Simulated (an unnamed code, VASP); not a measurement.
**One calculation of NbTe, two programs**

File INCAR:

```
SYSTEM = NbTe
AGGAC = 1.0
AGGAX = 1.0
ALDAC = 0.0
ALDAX = 1.0
ALGO = Normal
EDIFF = 1E-6
EDIFFG = -0.01
ENCUT = 600
GGA = B5
IBRION = 2
ISIF = 3
ISMEAR = -1
IVDW = 12
LASPH = .TRUE.
LCHARG = .FALSE.
LREAL = .FALSE.
LWAVE = .FALSE.
NELM = 80
NSW = 60
PREC = Accurate
SIGMA = 0.05
VDW_A1 = 0.4298
VDW_A2 = 4.2359
VDW_S6 = 1.0
VDW_S8 = 2.6996
```

The input KPOINTS:

```
k-points
0
G
  8 8 7
  0 0 0
```

Contents of POSCAR:

```
NbTe
1.0
    3.7029743866      0.0000000000      0.0000000000
   -1.8514871933      3.2068698884      0.0000000000
    0.0000000000      0.0000000000      3.6942110000
Te Nb
1 1
Direct
    0.6666666667      0.3333333333      0.0000000000
    0.0000000000      0.0000000000      0.5000000000
```

The input input.yaml:

```yaml
crystal:
  lattice:
    - [3.7029743866, 0.0, 0.0]
    - [-1.8514871933, 3.2068698884, 0.0]
    - [0.0, 0.0, 3.694211]
  atoms:
    - { symbol: Te, position: [0.6666666667, 0.3333333333, 0.0] }
    - { symbol: Nb, position: [0.0, 0.0, 0.5] }
hamiltonian:
  xc: blyp
  pseudopotentials: { kind: paw }
  dispersion: d3bj
kpoints:
  mp_grid: { grid: [8, 8, 7] }
scf:
  occupations: { method: fermi_dirac, width: 0.05 }
output:
  forces: true
  stress: true
  eigenvalues: true
relax:
  f_tol: 0.01
  max_steps: 40
  cell: { stress_tol: 0.05 }
```

Alike in both runs: task relaxation of cell and atoms; functional BLYP; dispersion D3(BJ); k mesh 8 × 8 × 7; occupations fermi-dirac, width 0.05 eV; no spin polarisation.

|  | VASP | unnamed code |
| --- | --- | --- |
| version | VASP 6.6.1 | unnamed code |
| potentials or method | VASP PAW PBE potentials, release 64 (Te, Nb_sv) | unnamed-code PAW |
| plane-wave cutoff (eV) | 600 | 420 |
| valence electrons in the cell | 19 | 29 |

VASP gave:

* gap on the k mesh at the Fermi level, each at its own relaxed structure (eV): none
* relaxed volume (Å³/atom): 21.04
* relaxed length of the cell vector where the two differ most in proportion (Å): 3.688

Task: What did the unnamed code give for the same quantities?

Result: gap on the k mesh at the Fermi level, each at its own relaxed structure (eV): none; relaxed volume (Å³/atom): 21.02; relaxed length of the cell vector where the two differ most in proportion (Å): 3.686.

VASP's potentials were made for PBE, not for BLYP. A gap of «none» marks a metal or a gap that the smearing closes. VASP's potentials hold 19 valence electrons a cell and the unnamed code's 29, so a difference there can come from the potentials and not from the codes.

Neither program's run includes spin-orbit coupling. Noted on the unnamed code's run: the plane-wave basis is chosen anew once the cell has moved, so the energies of steps on either side of that aren't comparable.

Run times:

- unnamed code: 9.2 s of wall time on 2 threads of an Arm Neoverse V2, started by `dft run input.yaml --threads 2 --pin off --max-ram 5632MiB --backend cpu --events-out ev --progress --plain --runs-dir out`.

Each run was timed once on a host shared with other jobs, which can slow it. The unnamed code's time covers its whole relaxation, of 6 steps. The unnamed code was a development build. These times show the scale of the cost.
